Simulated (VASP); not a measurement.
# Ni (P1) in VASP: single point with PBE

Aim: the single point of Ni with PBE.

Everything below comes from runs of VASP 6.6.1. Logs are shortened: lines on timing, memory, paths and dates and some standing lists are left out, and cuts for length are marked.

## (1) The cell of the first run

The typed cell holds 4 atoms: a = 3.606 Å, b = 3.899 Å, c = 3.597 Å, α = 91.13°, β = 94.68°, γ = 89.69°.

## (2) Single point, PBE, collinear spin, ferromagnetic start

Contents of INCAR:

```
PREC = Accurate
ENCUT = 600
EDIFF = 1E-6
ISMEAR = -1
SIGMA = 0.15
LREAL = False
LASPH = True
NELM = 200
ALGO = Normal
ISIF = 2
LWAVE = False
LCHARG = False
ISPIN = 2
MAGMOM = 2 2 2 2
LORBIT = 11
LMAXMIX = 4
GGA = PE
NBANDS = 32
GGA_COMPAT = False
```

Contents of KPOINTS:

```
Automatic mesh
0
Gamma
  2 2 2
  0.5 0.5 0.5
```

Contents of POSCAR:

```
Ni
1.0
    3.6032410000      0.0092840000     -0.1468600000
    0.0092840000      3.8983740000     -0.0367350000
   -0.1468600000     -0.0367350000      3.5937710000
Ni
4
Direct
    0.1373680000      0.1957970000      0.0503590000
    0.1200630000      0.7964790000      0.5038870000
    0.5922630000      0.3081990000      0.5055590000
    0.6725840000      0.7356020000     -0.0405370000
```

Potentials or basis: VASP PAW PBE potentials, release 64 (Ni).

Launch:

```
$ cat potpaw_PBE.64/Ni/POTCAR > POTCAR
$ mpirun -np 1 vasp_std > vasp.out
```

OUTCAR:

```text
PREC = Accurate
   ENCUT = 600
   EDIFF = 1E-6
   ISMEAR = -1
   LREAL = False
   LASPH = True
   NELM = 200
   ISIF = 2
   ISPIN = 2
   LORBIT = 11
   GGA = PE

 ion  position               nearest neighbor table
   1  0.137  0.196  0.050-   3 2.26   2 2.28   4 2.46   2 2.48   4 2.66   3 2.69   4 2.69   3 2.70
                             3 2.70   2 2.83   4 2.90   2 3.08
   2  0.120  0.796  0.504-   1 2.28   4 2.41   4 2.44   1 2.48   4 2.49   3 2.55   3 2.63   3 2.70
                             3 2.75   1 2.83   4 2.91   1 3.08
   3  0.592  0.308  0.506-   1 2.26   4 2.31   2 2.55   2 2.63   4 2.64   1 2.69   2 2.70   1 2.70
                             1 2.70   2 2.75   4 2.79   4 2.97
   4  0.673  0.736  0.959-   3 2.31   2 2.41   2 2.44   1 2.46   2 2.49   3 2.64   1 2.66   1 2.69
                             3 2.79   1 2.90   2 2.91   3 2.97

  LATTYP: Found a triclinic cell.
 ALAT       =     8.3178893516
 B/A-ratio  =     0.9878695196
 C/A-ratio  =     1.3562750832
 COS(alpha) =     0.0018308837
 COS(beta)  =     0.6001828481
 COS(gamma) =     0.7982859493

  Lattice vectors:

 A1 = (   7.3533420000,   0.0553030000,  -3.8874910000)
 A2 = (   7.2157660000,   3.9169420000,  -0.3304550000)
 A3 = (   3.8783930000,  -7.7139940000,  -7.2609320000)

Analysis of symmetry for initial positions (statically):
=====================================================================
 Subroutine PRICEL returns:
 Original cell was already a primitive cell.

 Routine SETGRP: Setting up the symmetry group for a
 triclinic supercell.

 Subroutine GETGRP returns: Found  1 space group operations
 (whereof  1 operations were pure point group operations)
 out of a pool of  2 trial point group operations.

The static configuration has the point symmetry C_1 .

Analysis of symmetry for dynamics (positions and initial velocities):
=====================================================================
 Subroutine PRICEL returns:
 Original cell was already a primitive cell.

 Routine SETGRP: Setting up the symmetry group for a
 triclinic supercell.

 Subroutine GETGRP returns: Found  1 space group operations
 (whereof  1 operations were pure point group operations)
 out of a pool of  2 trial point group operations.

The dynamic configuration has the point symmetry C_1 .

Analysis of structural, dynamic, and magnetic symmetry:
=====================================================================
 Subroutine PRICEL returns:
[... 117 lines left out ...]
   GGA     = PE    functional components
   LHFCALC =     F    Hartree Fock is set to
   AEXX    =    0.0000 exact exchange contribution
   IVDW    =     0    specifies the selected vdW correction
   LEPSILON=     F    determine dielectric tensor
   LRPA    =     F    only Hartree local field effects (RPA)
 spin polarized calculation
  energy-cutoff  :      600.00
  volume of cell :       50.39
 maximum number of plane-waves:      1683
 NGX is ok and might be reduce to    30

 number of electron      40.0000003 magnetization       1.7548753

 Free energy of the ion-electron system (eV)
  ---------------------------------------------------
  ext. energy  EPLUGINS =         0.00000000
  ---------------------------------------------------
  free energy    TOTEN  =       -21.34458427 eV

  energy without entropy =      -20.85929769  energy(sigma->0) =      -21.10194098

 E-fermi :   7.5847     XC(G=0): -12.3525

 val. band max:        7.5596087981   @ k =  -0.2500   0.2500   0.2500
 cond. band min:       7.6233555089   @ k =  -0.2500   0.2500   0.2500
 fundamental gap:      0.0637467108
 Fermi energy:         7.5847356198

 spin component 1

 k-point     1 :       0.2500    0.2500    0.2500
  band No.  band energies     occupation
      1       1.6572      1.00000
      2       4.0477      1.00000
      3       4.1962      1.00000
      4       4.3137      1.00000
      5       4.3863      1.00000
      6       4.7380      1.00000
[... 129 lines left out ...]
     31      21.1473      0.00000
     32      23.7441      0.00000
 Fermi energy:         7.5847356198

 spin component 2

 k-point     1 :       0.2500    0.2500    0.2500
  band No.  band energies     occupation
      1       1.6207      1.00000
      2       4.3111      1.00000
      3       4.4282      1.00000
      4       4.5905      1.00000
      5       4.7344      1.00000
      6       5.1010      1.00000
[... 129 lines left out ...]
     31      21.2016      0.00000
     32      23.7570      0.00000

------------------------ aborting loop because EDIFF is reached ----------------------------------------

  FORCE on cell =-STRESS in cart. coord.  units (eV):
  Direction    XX          YY          ZZ          XY          YZ          ZX
  --------------------------------------------------------------------------------------
  -------------------------------------------------------------------------------------
  Total       -5.1291552     -5.0075547     -2.6980076      0.7693288      0.5698858      2.2824087
  in kB     -163.0785629   -159.2123426    -85.7816127     24.4603687     18.1191952     72.5678814
  external PRESSURE =    -136.0241727 kB  Pullay stress =       0.0000000 kB

 VOLUME and BASIS-vectors are now :
 -----------------------------------------------------------------------------
  energy-cutoff  :      600.00
  volume of cell :       50.39
      direct lattice vectors                 reciprocal lattice vectors
     3.603241000  0.009284000 -0.146860000     0.277992140 -0.000555044  0.011354518
     0.009284000  3.898374000 -0.036735000    -0.000555044  0.256543023  0.002599663
    -0.146860000 -0.036735000  3.593771000     0.011354518  0.002599663  0.278749821

 POSITION                                       TOTAL-FORCE (eV/Angst)
 -----------------------------------------------------------------------------------
      0.48939      0.76272      0.15361        -0.646820      1.425741     -1.633837
      0.36601      3.08758      1.76396         0.296463     -1.011832      0.259805
      2.06268      1.18840      1.71856         1.154924     -0.952199      0.286421
      2.28940      2.83865      3.32229        -0.804568      0.538290      1.087611
 -----------------------------------------------------------------------------------
    total drift:                               -0.000779     -0.000077     -0.000253

  FREE ENERGIE OF THE ION-ELECTRON SYSTEM (eV)
  ---------------------------------------------------
  free  energy   TOTEN  =       -21.3445842673 eV

  energy  without entropy=      -20.8592976897  energy(sigma->0) =      -21.10194098

 total charge

# of ion       s       p       d       tot
------------------------------------------
    1        0.452   0.387   8.343   9.183
    2        0.455   0.391   8.335   9.182
    3        0.441   0.375   8.336   9.153
    4        0.447   0.380   8.337   9.164
--------------------------------------------------
tot          1.796   1.533  33.352  36.681

 magnetization (x)

# of ion       s       p       d       tot
------------------------------------------
    1       -0.011  -0.021   0.496   0.464
    2       -0.010  -0.022   0.498   0.465
    3       -0.010  -0.021   0.485   0.454
    4       -0.011  -0.021   0.483   0.451
--------------------------------------------------
tot         -0.042  -0.086   1.962   1.834
```

OSZICAR:

```text
N       E                     dE             d eps       ncg     rms          rms(c)
DAV:   1     0.264597769742E+03    0.26460E+03   -0.19198E+04   520   0.193E+03
DAV:   2    -0.532272771724E+01   -0.26992E+03   -0.25448E+03   512   0.333E+02
DAV:   3    -0.231464057689E+02   -0.17824E+02   -0.17169E+02   568   0.112E+02
DAV:   4    -0.234008995429E+02   -0.25449E+00   -0.25426E+00   576   0.136E+01
DAV:   5    -0.234093060032E+02   -0.84065E-02   -0.84057E-02   720   0.183E+00    0.214E+01
DAV:   6    -0.235571121916E+02   -0.14781E+00   -0.25992E+01   584   0.793E+01    0.149E+01
DAV:   7    -0.214561032148E+02    0.21010E+01   -0.72163E+00   576   0.437E+01    0.656E+00
DAV:   8    -0.218145764786E+02   -0.35847E+00   -0.40925E+00   632   0.440E+01    0.981E+00
DAV:   9    -0.214254711771E+02    0.38911E+00   -0.21038E+00   624   0.249E+01    0.437E+00
DAV:  10    -0.213489910539E+02    0.76480E-01   -0.36832E-01   704   0.117E+01    0.131E+00
DAV:  11    -0.213482100029E+02    0.78105E-03   -0.46462E-02   704   0.325E+00    0.815E-01
DAV:  12    -0.213477088170E+02    0.50119E-03   -0.18299E-02   640   0.306E+00    0.751E-01
DAV:  13    -0.213446776288E+02    0.30312E-02   -0.70272E-03   624   0.182E+00    0.194E-01
DAV:  14    -0.213445736078E+02    0.10402E-03   -0.11748E-03   568   0.396E-01    0.503E-02
DAV:  15    -0.213445806772E+02   -0.70694E-05   -0.12362E-04   624   0.138E-01    0.267E-02
DAV:  16    -0.213445844306E+02   -0.37534E-05   -0.13034E-05   632   0.327E-02    0.153E-02
DAV:  17    -0.213445842673E+02    0.16336E-06   -0.19301E-06   456   0.254E-02
   1 F= -.21344584E+02 E0= -.21101941E+02  d E =-.485287E+00  mag=     1.7547
```

Wall time 33 s (1 thread of Intel Xeon (Emerald Rapids), shared host); peak memory 0.19 GiB.

What came out:

```
Free energy                                           : -21.3446 eV
Pressure                                              : -13.6 GPa
Largest force                                         : 2.263 eV/Å
Net moment                                            : 1.75 μB per cell
Site moments                                          : Ni +0.46, +0.47, +0.45 (each value once) μB
Valence electrons inside the program's atomic spheres : Ni 9.18, 9.15, 9.16 (each value once)
```

Forces in eV/Å, atoms in the order of the input:
```
Ni  -0.647  1.426 -1.634
Ni   0.296 -1.012  0.260
Ni   1.155 -0.952  0.286
Ni  -0.805  0.538  1.088
```

Caveat: the k points lie up to 0.88 Å⁻¹ apart, too coarse for converged energies, forces and pressures; forces of over 1 eV/Å act on the atoms, so gaps and moduli don't describe the material at rest.
